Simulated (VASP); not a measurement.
# MnS (Pm-3m) in VASP: a series of runs

Runs on MnS. Level: LDA. Tasks: single point.

Everything below comes from runs of VASP 6.6.1. Logs are shortened: lines on timing, memory, paths and dates and some standing lists are left out, and cuts for length are marked.

### 1 The cell of the first run

Symmetry: Pm-3m, No. 221, cubic system. Conventional cell: a = 3.099 Å, b = 3.099 Å, c = 3.099 Å, α = 90.00°, β = 90.00°, γ = 90.00°. Within 3.5 Å of Mn (site symmetry m-3m) lie 8 S at 2.68 Å and 6 Mn at 3.10 Å. Within 3.5 Å of S (site symmetry m-3m) lie 8 Mn at 2.68 Å and 6 S at 3.10 Å.

### 2 Single point, LDA

Contents of INCAR:

```
SYSTEM = MnS
PREC = Accurate
ENCUT = 520
EDIFF = 1E-6
ISMEAR = 1
SIGMA = 0.01
LREAL = .FALSE.
LASPH = .TRUE.
NELM = 80
ALGO = Normal
ISIF = 2
LWAVE = .FALSE.
LCHARG = .FALSE.
GGA = CA
NBANDS = 27
```

Contents of KPOINTS:

```
Automatic mesh
0
Gamma
  3 6 6
  0.5 0.5 0.5
```

Contents of POSCAR:

```
MnS
1.0
    6.1980800000      0.0000000000      0.0000000000
    0.0000000000      3.0990400000      0.0000000000
    0.0000000000      0.0000000000      3.0990400000
Mn S
2 2
Direct
    0.2500000000      0.5000000000      0.5000000000
    0.7500000000      0.5000000000      0.5000000000
    0.0000000000      0.0000000000      0.0000000000
    0.5000000000      0.0000000000      0.0000000000
```

Potentials or basis: VASP PAW LDA potentials, release 64 (Mn_pv, S).

On the command line:

```bash
$ cat potpaw_LDA.64/Mn_pv/POTCAR potpaw_LDA.64/S/POTCAR > POTCAR
$ mpirun -np 1 vasp_std > vasp.out
```

OUTCAR:

```text
SYSTEM = MnS
   PREC = Accurate
   ENCUT = 520
   EDIFF = 1E-6
   ISMEAR = 1
   LREAL = .FALSE.
   LASPH = .TRUE.
   NELM = 80
   ISIF = 2
   GGA = CA

 ion  position               nearest neighbor table
   1  0.250  0.500  0.500-   3 2.68   4 2.68   3 2.68   4 2.68   3 2.68   4 2.68   3 2.68   4 2.68
                             2 3.10   2 3.10
   2  0.750  0.500  0.500-   3 2.68   4 2.68   3 2.68   4 2.68   3 2.68   4 2.68   3 2.68   4 2.68
                             1 3.10   1 3.10
   3  0.000  0.000  0.000-   1 2.68   2 2.68   1 2.68   2 2.68   1 2.68   2 2.68   1 2.68   2 2.68

   4  0.500  0.000  0.000-   1 2.68   2 2.68   1 2.68   2 2.68   1 2.68   2 2.68   1 2.68   2 2.68

  LATTYP: Found a simple tetragonal cell.
 ALAT       =     3.0990400000
 C/A-ratio  =     2.0000000000

  Lattice vectors:

 A1 = (   0.0000000000,   3.0990400000,   0.0000000000)
 A2 = (   0.0000000000,   0.0000000000,   3.0990400000)
 A3 = (   6.1980800000,   0.0000000000,   0.0000000000)

Analysis of symmetry for initial positions (statically):
=====================================================================
 Subroutine PRICEL returns following result:

  LATTYP: Found a simple cubic cell.
 ALAT       =     3.0990400000

  Lattice vectors:

 A1 = (   3.0990400000,   0.0000000000,   0.0000000000)
 A2 = (   0.0000000000,   3.0990400000,   0.0000000000)
 A3 = (   0.0000000000,   0.0000000000,   3.0990400000)

   2 primitive cells build up your supercell.

 Routine SETGRP: Setting up the symmetry group for a
 simple tetragonal supercell.

 Subroutine GETGRP returns: Found 16 space group operations
 (whereof 16 operations were pure point group operations)
 out of a pool of 16 trial point group operations.

The static configuration has the point symmetry D_4h.

Analysis of symmetry for dynamics (positions and initial velocities):
=====================================================================
 Subroutine PRICEL returns following result:

  LATTYP: Found a simple cubic cell.
 ALAT       =     3.0990400000

  Lattice vectors:

 A1 = (   3.0990400000,   0.0000000000,   0.0000000000)
 A2 = (   0.0000000000,   3.0990400000,   0.0000000000)
 A3 = (   0.0000000000,   0.0000000000,   3.0990400000)

   2 primitive cells build up your supercell.

 Routine SETGRP: Setting up the symmetry group for a
 simple tetragonal supercell.

[... 87 lines left out ...]
   LSORBIT =      F    spin-orbit coupling
   LASPH  =      T    aspherical Exc in radial PAW
   ENCUT  =  520.0 eV  38.22 Ry    6.18 a.u.  11.52  5.76  5.76*2*pi/ulx,y,z
   NELM   =     80;   NELMIN=  2; NELMDL= -5     # of ELM steps
   EDIFF  = 0.1E-05   stopping-criterion for ELM
   LREAL  =      F    real-space projection
   EDIFFG = 0.1E-04   stopping-criterion for IOM
   NSW    =      0    number of steps for IOM
   IBRION =     -1    ionic relax: 0-MD 1-quasi-New 2-CG
   NFREE  =      0    steps in history (QN), initial steepest desc. (CG)
   ISIF   =      2    stress and relaxation
   ISYM   =      2    0-nonsym 1-usesym 2-fastsym
   POTIM  = 0.5000    time-step for ionic-motion
   TEBEG  =    0.0;   TEEND  =   0.0 temperature during run
   PSTRESS=    0.0 pullay stress
   NELECT =      38.0000    total number of electrons
   NUPDOWN=      -1.0000    fix difference up-down
   EMIN   =  10.00;   EMAX   =-10.00  energy-range for DOS
   EFERMI =   0.00;   METHOD = LEGACY
   ISMEAR =     1;   SIGMA  =   0.01  broadening in eV -4-tet -1-fermi 0-gaus
   EFERMI_NEDOS =   21; number of points for ismear=-14 and -15
   IALGO  =     38    algorithm
   IMIX   =      4    mixing-type and parameters
     AMIX     =   0.40;   BMIX     =  1.00
     AMIX_MAG =   1.60;   BMIX_MAG =  1.00
  volume/ion in A,a.u.               =      14.88       100.43
  Fermi-wavevector in a.u.,A,eV,Ry     =   1.409610  2.663776 27.034766  1.986999
  Thomas-Fermi vector in A             =   2.531648
   LORBIT       =      0    0 simple, 1 ext, 2 COOP (PROOUT), +10 PAW based schemes
   GGA     = CA    functional components
   LHFCALC =     F    Hartree Fock is set to
   AEXX    =    0.0000 exact exchange contribution
   IVDW    =     0    specifies the selected vdW correction
   LEPSILON=     F    determine dielectric tensor
   LRPA    =     F    only Hartree local field effects (RPA)
 non-spin polarized calculation
 Methfessel and Paxton  Order N= 1 SIGMA  =   0.01
  energy-cutoff  :      520.00
  volume of cell :       59.53
 maximum number of plane-waves:      1622
 NGX is ok and might be reduce to    48
   NGX = 23   NGY = 11   NGZ = 11

 number of electron      37.9999955 magnetization

 Free energy of the ion-electron system (eV)
  ---------------------------------------------------
  ext. energy  EPLUGINS =         0.00000000
  ---------------------------------------------------
  free energy    TOTEN  =       -27.76113501 eV

  energy without entropy =      -27.76088311  energy(sigma->0) =      -27.76105104

 E-fermi :   7.8515     XC(G=0): -12.0095

 val. band max:        7.8261905393   @ k =   0.1667   0.0833   0.0833
 cond. band min:       7.8574425926   @ k =   0.1667   0.2500   0.0833
 fundamental gap:      0.0312520532
 Fermi energy:         7.8515498195

 k-point     1 :       0.1667    0.0833    0.0833
  band No.  band energies     occupation
      1     -39.7438      2.00000
      2     -39.7077      2.00000
      3     -39.7074      2.00000
      4     -39.7073      2.00000
      5     -39.7044      2.00000
      6     -39.7042      2.00000
[... 349 lines left out ...]
     26      10.9835      0.00000
     27      13.6124      0.00000

------------------------ aborting loop because EDIFF is reached ----------------------------------------

  FORCE on cell =-STRESS in cart. coord.  units (eV):
  Direction    XX          YY          ZZ          XY          YZ          ZX
  --------------------------------------------------------------------------------------
  -------------------------------------------------------------------------------------
  Total      -13.3988377    -13.3869887    -13.3869887      0.0000000      0.0000000      0.0000000
  in kB     -360.6335834   -360.3146646   -360.3146646      0.0000000      0.0000000      0.0000000
  external PRESSURE =    -360.4209709 kB  Pullay stress =       0.0000000 kB

 VOLUME and BASIS-vectors are now :
 -----------------------------------------------------------------------------
  energy-cutoff  :      520.00
  volume of cell :       59.53
      direct lattice vectors                 reciprocal lattice vectors
     6.198080000  0.000000000  0.000000000     0.161340286  0.000000000  0.000000000
     0.000000000  3.099040000  0.000000000     0.000000000  0.322680572  0.000000000
     0.000000000  0.000000000  3.099040000     0.000000000  0.000000000  0.322680572

 POSITION                                       TOTAL-FORCE (eV/Angst)
 -----------------------------------------------------------------------------------
      1.54952      1.54952      1.54952        -0.000000     -0.000000     -0.000000
      4.64856      1.54952      1.54952         0.000000     -0.000000     -0.000000
      0.00000      0.00000      0.00000        -0.000000     -0.000000     -0.000000
      3.09904      0.00000      0.00000        -0.000000      0.000000      0.000000
 -----------------------------------------------------------------------------------
    total drift:                                0.000000      0.000000      0.000000

  FREE ENERGIE OF THE ION-ELECTRON SYSTEM (eV)
  ---------------------------------------------------
  free  energy   TOTEN  =       -27.7611350072 eV

  energy  without entropy=      -27.7608831087  energy(sigma->0) =      -27.76105104
```

Run time: 31 s. Hardware: 1 thread of AMD EPYC 7R13, shared host; peak memory 0.12 GiB.

What came out:

| Quantity | Value |
| --- | --- |
| Free energy | -27.7611 eV |
| Pressure | -36.0 GPa |
| Band gap on the k mesh | zero (bands 19 and 20 overlap by 0.57 eV) |

Levels at points of the mesh, in eV from the Fermi level:
```csv
k point,band 15,band 16,band 17,band 18,band 19,band 20,band 21,band 22,band 23,band 24
"(0.17, 0.08, 0.08)",-1.47,-1.15,-1.15,-0.20,-0.03,-0.03,0.13,0.21,1.04,1.68
```

Caveat: the cell stands under tension; the run has no spin polarisation; semilocal functionals often make such compounds metallic where correlation or magnetic order opens a gap, which also shifts bond lengths.

### 3 Single point, LDA, collinear spin, ferromagnetic start

Contents of INCAR:

```
ALGO     = Normal         # electronic algorithm
EDIFF    = 1E-6           # SCF threshold, eV
ENCUT    = 520            # plane-wave cutoff, eV
ISIF     = 2              # what is computed and relaxed
ISMEAR   = 1              # smearing method
ISPIN    = 2              # spin polarisation
LASPH    = T              # aspherical terms in the spheres
LCHARG   = F              # write CHGCAR
LMAXMIX  = 4              # l up to which the mixer works
LORBIT   = 11             # projections on sites
LREAL    = F              # projectors in reciprocal space
LWAVE    = F              # write WAVECAR
MAGMOM   = 3.2 3.2 0 0    # initial moments
NBANDS   = 31             # bands
NELM     = 150            # most SCF steps
PREC     = Accurate       # precision mode
SIGMA    = 0.01           # smearing width, eV
```

KPOINTS is that of step 2.

POSCAR is that of step 2.

Potentials or basis: VASP PAW LDA potentials, release 64 (Mn_pv, S).

On the command line:

```bash
$ cat potpaw_LDA.64/Mn_pv/POTCAR potpaw_LDA.64/S/POTCAR > POTCAR
$ mpirun -np 1 vasp_std > vasp.out
```

Run time: 75 s. Hardware: 1 thread of AMD EPYC 7R13, shared host; peak memory 0.14 GiB.

The run converged. Its results:

```
Free energy                                           : -29.0003 eV
Pressure                                              : -20.0 GPa
Net moment                                            : 6.14 μB per cell
Site moments                                          : Mn +3.08; S -0.10 μB
Valence electrons inside the program's atomic spheres : Mn 11.46; S 3.60
```

Levels at points of the mesh, in eV from the Fermi level:
Spin up:
| k point | band 18 | band 19 | band 20 | band 21 | band 22 | band 23 | band 24 | band 25 | band 26 | band 27 |
| --- | --- | --- | --- | --- | --- | --- | --- | --- | --- | --- |
| (0.17, 0.08, 0.08) | -1.81 | -1.30 | -1.30 | -1.28 | -1.19 | 0.04 | 0.70 | 3.17 | 5.37 | 6.54 |
Spin down:
| k point | band 13 | band 14 | band 15 | band 16 | band 17 | band 18 | band 19 | band 20 |
| --- | --- | --- | --- | --- | --- | --- | --- | --- |
| (0.17, 0.08, 0.08) | -2.74 | -2.48 | -0.64 | -0.60 | -0.60 | 0.88 | 0.98 | 0.98 |

Caveat: the cell stands under tension; semilocal functionals often make such compounds metallic where correlation or magnetic order opens a gap, which also shifts bond lengths; the run started ferromagnetic, and an antiferromagnetic order may lie lower in energy. With open d or f shells a metallic result of LDA can be an artefact of self-interaction; +U or a hybrid may open a gap.

### 4 Single point, LDA, collinear spin, antiferromagnetic start

Contents of INCAR:

```
SYSTEM = MnS
PREC = Accurate ; ENCUT = 520
EDIFF = 1E-7 ; ISMEAR = 1
SIGMA = 0.01 ; LREAL = .FALSE.
LASPH = .TRUE. ; NELM = 150
ALGO = Normal ; ISIF = 2
LWAVE = .FALSE. ; LCHARG = .FALSE.
ISPIN = 2 ; MAGMOM = 3.2 -3.2 0 0
LORBIT = 11 ; LMAXMIX = 4
NBANDS = 31
```

KPOINTS is that of step 3.

POSCAR is that of step 3.

On the command line:

```bash
$ cat potpaw_LDA.64/Mn_pv/POTCAR potpaw_LDA.64/S/POTCAR > POTCAR
$ mpirun -np 1 vasp_std > vasp.out
```

Run time: 98 s. Hardware: 1 thread of AMD EPYC 7R13, shared host; peak memory 0.14 GiB.

The run converged. Its results:

* Free energy: -29.1456 eV
* Pressure: -13.1 GPa
* Band gap on the k mesh: zero (filled and empty bands overlap)
* Net moment: 0.00 μB per cell
* Site moments: Mn +3.49, -3.49; S +0.00 μB
* Valence electrons inside the program's atomic spheres: Mn 11.44; S 3.64

Stress tensor (GPa, compression positive):
```
-12.07   0.00   0.00
  0.00 -13.68   0.00
  0.00   0.00 -13.68
```

Levels at points of the mesh, in eV from the Fermi level:
Spin up:
| k point | band 15 | band 16 | band 17 | band 18 | band 19 | band 20 | band 21 | band 22 | band 23 | band 24 |
| --- | --- | --- | --- | --- | --- | --- | --- | --- | --- | --- |
| (0.17, 0.08, 0.08) | -1.72 | -1.66 | -1.12 | -0.51 | -0.29 | 0.14 | 0.94 | 1.52 | 1.97 | 2.47 |
Spin down:
```tsv
k point	band 16	band 17	band 18	band 19	band 20	band 21	band 22	band 23
(0.17, 0.08, 0.08)	-1.66	-1.12	-0.51	-0.29	0.14	0.94	1.52	1.97
```

Caveat: the cell stands under tension; the antiferromagnetic order is the one typed at the start, and another may lie lower; semilocal functionals often make such compounds metallic where correlation or magnetic order opens a gap, which also shifts bond lengths.

### 5 The runs side by side

| spin | gap on the mesh (eV) | pressure (GPa) | moment (μB) |
| --- | --- | --- | --- |
| off | none | -36.0 | - |
| collinear, ferromagnetic start | none | -20.0 | 6.14 |
| collinear, antiferromagnetic start | none | -13.1 | 0.00 |

Alike in all rows: task single point; level LDA; potentials or basis VASP PAW LDA potentials, release 64 (Mn_pv, S); cell as given; k mesh 3 × 6 × 6, shifted; cutoff (eV) 520; smearing methfessel-paxton 0.01 eV.

Caveats: the cell stands under tension; semilocal functionals often make such compounds metallic where correlation or magnetic order opens a gap, which also shifts bond lengths; the run started ferromagnetic, and an antiferromagnetic order may lie lower in energy (at least some runs); the antiferromagnetic order is the one typed at the start, and another may lie lower (at least some runs).

Absolute energies hang on the potentials; compare differences alone.

The gap in the log of VASP goes by the Fermi energy; the results here count the filled bands.